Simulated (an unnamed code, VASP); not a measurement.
ZrB2N2 in VASP and in the unnamed code

POSCAR

```
ZrB2N2
1.0
    5.1461570000      0.0000000000      0.0000000000
    0.0000000000      5.1461570000      0.0000000000
    0.0000000000      0.0000000000      3.4121470000
N B Zr
4 4 2
Direct
    0.1630000000      0.6630000000      0.5000000000
    0.3370000000      0.1630000000      0.5000000000
    0.8370000000      0.3370000000      0.5000000000
    0.6630000000      0.8370000000      0.5000000000
    0.3640000000      0.8640000000      0.5000000000
    0.1360000000      0.3640000000      0.5000000000
    0.6360000000      0.1360000000      0.5000000000
    0.8640000000      0.6360000000      0.5000000000
    0.0000000000      0.0000000000      0.0000000000
    0.5000000000      0.5000000000      0.0000000000
```

INCAR.step1

```
SYSTEM = ZrB2N2
PREC = Accurate ; ENCUT = 520
ISMEAR = -1 ; SIGMA = 0.0113
LREAL = .FALSE. ; LASPH = .TRUE.
NELM = 80 ; NBANDS = 39
GGA = PE ; ALGO = Normal
EDIFF = 1E-4 ; LWAVE = .TRUE.
LCHARG = .FALSE.
```

File INCAR.step2:

```
SYSTEM = ZrB2N2
PREC = Accurate ; ENCUT = 520
EDIFF = 1E-6 ; ISMEAR = -1
SIGMA = 0.0113 ; LREAL = .FALSE.
LASPH = .TRUE. ; NELM = 80
ALGO = Normal ; ISIF = 2
LWAVE = .FALSE. ; LCHARG = .TRUE.
METAGGA = R2SCAN ; LMIXTAU = .TRUE.
LELF = .TRUE. ; LVHAR = .TRUE.
NBANDS = 39 ; ISTART = 1
```

Contents of KPOINTS:

```
regular mesh
0
G
  5 5 8
  0 0 0
```

Input for the unnamed code:

```yaml
crystal:
  lattice:
    - [5.146157, 0.0, 0.0]
    - [0.0, 5.146157, 0.0]
    - [0.0, 0.0, 3.412147]
  atoms:
    - { symbol: "N", position: [0.163, 0.663, 0.5] }
    - { symbol: "N", position: [0.337, 0.163, 0.5] }
    - { symbol: "N", position: [0.837, 0.337, 0.5] }
    - { symbol: "N", position: [0.663, 0.837, 0.5] }
    - { symbol: B, position: [0.364, 0.864, 0.5] }
    - { symbol: B, position: [0.136, 0.364, 0.5] }
    - { symbol: B, position: [0.636, 0.136, 0.5] }
    - { symbol: B, position: [0.864, 0.636, 0.5] }
    - { symbol: Zr, position: [0.0, 0.0, 0.0] }
    - { symbol: Zr, position: [0.5, 0.5, 0.0] }
  symmetry: { tolerance: 0.0003 }
kpoints:
  mp_grid: { grid: [5, 5, 8], shift: [0, 0, 0] }
  band_path:
    path:
      - [0.0, 0.0, 0.0]
      - [0.0, 0.5, 0.0]
      - [0.5, 0.5, 0.0]
      - [0.0, 0.0, 0.0]
      - [0.0, 0.0, 0.5]
      - [0.0, 0.5, 0.5]
      - [0.5, 0.5, 0.5]
      - [0.0, 0.0, 0.5]
      - [0.0, 0.5, 0.0]
      - [0.0, 0.5, 0.5]
      - [0.5, 0.5, 0.0]
    npoints: 7
magnetization:
  spin_polarized: false
scf:
  occupations: { method: fermi_dirac, width: 0.0113 }
  lower_state_search: "off"
  max_iter: 200
hamiltonian:
  pseudopotentials: { kind: paw }
  xc: r2scan
basis:
  ecutwfc: 500
  fft_grid_basis: typed
output:
  forces: true
  stress: true
  eigenvalues: true
  bader: true
  populations: true
  elf: true
  write_potential: true
  volumetric_format: npy
  dos:
    e_range: [-12, 8]
    de: 0.05
    projected: { site_lists: { B: [B], "N": ["N"], Zr: [Zr] } }
  write_density: true
checkpoint:
  read: saved_state
```

Alike in both runs: task single point; functional r2SCAN; k mesh 5 × 5 × 8; occupations fermi-dirac, width 0.0113 eV; no spin polarisation.

```csv
,VASP,unnamed code
version,VASP 6.6.1,unnamed code
potentials or method,"VASP PAW PBE potentials, release 64 (N, B, Zr_sv)",PAW plane waves
plane-wave cutoff (eV),520,500
valence electrons in the cell,56,56
```

```tsv
	VASP	unnamed code	unnamed code less VASP
pressure (GPa)	-1.5	-1.8	-0.30
traceless stress, the component that is largest in VASP (GPa)	10.92	11.35	+0.421
rms of the force components (eV/Å)	0.787	0.794	+0.0070
```

VASP's potentials were made for PBE, not for r2SCAN. Atom by atom the forces differ by 0.008 eV/Å (rms over components). The functional is the same, so the differences come from potentials, cutoffs and numerics.

Cost of the runs:

|  | VASP | unnamed code |
| --- | --- | --- |
| wall time | not given | 120 s |
| run on | 1 core | 1 thread |
| processor | Intel Xeon 8481C | Intel Xeon Platinum 8488C (Sapphire Rapids) |
| launch command | `mpirun -np 1 vasp_std > vasp.out` | `dft run input.yaml --threads 1 --pin off --max-ram 2560MiB --backend cpu --events-out ev --progress --plain --runs-dir out` |

Each time is that of a single run on a shared host, so it is rough. A run may also have computed things that aren't shown. The unnamed code was a development build.
